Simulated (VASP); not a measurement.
Here is a VASP 6.6.1 calculation.

File INCAR:

```
PREC = Accurate ; ENCUT = 600
EDIFF = 1E-6 ; ISMEAR = -1
SIGMA = 0.15 ; LREAL = False
LASPH = True ; NELM = 80
ALGO = Normal ; ISIF = 3
LWAVE = False ; LCHARG = False
IBRION = 2 ; NSW = 80
EDIFFG = -0.001
```

File KPOINTS:

```
regular mesh
0
Gamma
  18 18 12
```

Contents of POSCAR:

```
WC
1.0
    2.8842797624      0.0000000000      0.0000000000
   -1.4421398812      2.4978595458      0.0000000000
    0.0000000000      0.0000000000      2.8121000670
W C
1 1
Direct
    0.0000000000      0.0000000000      0.0000000000
    0.6666666667      0.3333333333      0.5000000000
```

Potentials or basis: VASP PAW LDA potentials, release 64 (W_sv, C).

Command:

```console
$ cat potpaw_LDA.64/W_sv/POTCAR potpaw_LDA.64/C/POTCAR > POTCAR
$ mpirun -np 1 vasp_std > vasp.out
```

Predict the space group after relaxing (to 0.1 Å).

P-6m2 (No. 187).

Estimate the relaxed volume.

10.19 Å³/atom.

Estimate the relaxed cell.

a = 2.890 Å, b = 2.890 Å, c = 2.817 Å, α = 90.00°, β = 90.00°, γ = 120.00°.

Step by step:
```csv
step,energy change (eV),largest force (eV/Å),pressure (GPa),volume (Å³)
1,0.0000,0.0000,2.59,20.26
2,0.0073,0.0000,-7.20,20.74
3,-0.0010,0.0000,-0.01,20.38
4,-0.0010,0.0000,-0.02,20.38
5,-0.0007,0.0000,1.27,20.32
6,-0.0010,0.0000,0.11,20.38
7,-0.0010,0.0000,0.05,20.38
8,-0.0010,0.0000,0.07,20.38
9,-0.0010,0.0000,0.06,20.38
10,-0.0010,0.0000,0.07,20.38
11,-0.0010,0.0000,0.06,20.38
12,-0.0010,0.0000,0.07,20.38
13,-0.0010,0.0000,0.07,20.38
14,-0.0010,0.0000,-0.10,20.39
15,-0.0010,0.0000,-0.03,20.38
16,-0.0010,0.0000,-0.03,20.38
17,-0.0010,0.0000,-0.01,20.38
```

Run time: the LDA cell relaxation behind this (2 atoms in its input) took 5.1 min of wall time on one MPI rank of AMD EPYC 9R14 (Zen 4). The host was shared, so the time is rough.
